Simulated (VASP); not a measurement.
## ZnS: elastic constants with PBE

Crystal: ZnS.

```
Zn S
1.0
     3.81100    0.00000    0.00000
    -1.90550    3.30042    0.00000
     0.00000    0.00000    6.23400
Zn S
2 2
Direct
  0.66667 0.33333 0.50000
  0.33333 0.66667 0.00000
  0.66667 0.33333 0.88500
  0.33333 0.66667 0.38500
```

```yaml
Program: VASP 6.6.1
Task: elastic constants
Functional: PBE
Potentials_or_basis: VASP PAW PBE potentials, release 64 (Zn, S)
Cutoff: 600 eV
k_mesh: 6 × 6 × 4
Occupations: fermi-dirac, width 0.05 eV
Spin: no spin polarisation
Dipole_correction: no
Ions_in_elastic_constants: relaxed
Further_INCAR_settings: ALGO = Normal; EDIFF = 1e-08; IBRION = 6; POTIM = 0.015; NSW = 1; ISIF = 3
```

- Voigt bulk modulus: 79 GPa
- Highest phonon frequency at Γ, LO-TO splitting left out: 311 cm⁻¹

Phonon frequencies in cm⁻¹ (negative: imaginary):
```csv
q point,frequencies
"(0.000, 0.000, 0.000)",-1 0 0 75 75 180 234 296 296 301 301 311
```

Elastic tensor in Voigt notation (GPa, in the Cartesian axes of the cell as first typed):
```
130  65  47   0   0   0
 65 130  47   0   0   0
 47  47 131   0   0   0
  0   0   0  28   0   0
  0   0   0   0  28   0
  0   0   0   0   0  32
```

Clamped-ion elastic tensor (GPa):
```
171  51  32   0   0   0
 51 171  32   0   0   0
 32  32 149   0   0   0
  0   0   0  36   0   0
  0   0   0   0  36   0
  0   0   0   0   0  60
```

Wall time 18 min on 1 thread of Intel(R) Xeon(R) 6975P-C (Granite Rapids), on a shared host, peak memory 0.38 GiB.

On the elastic constants: the pressures along x, y and z are 3.2, 3.2 and 1.1 GPa, from the first "in kB" line of OUTCAR. By the convention of its IBRION = 6 tables, VASP leaves the pressure out of the nine constants of the upper-left block (C11, C12, …, C33). The slopes of stress against strain, which give the moduli and decide stability, include it. So each of those nine had the mean of the pressures along its two axes added, and the others, such as C44, are unchanged. For a stress that isn't hydrostatic this is approximate, and the constants may still be off by about 2.1 GPa. That makes C11 130 GPa in place of 127, and the Voigt bulk modulus 79 GPa in place of 77.

Caveat: the cell is under stress, which shifts elastic constants.
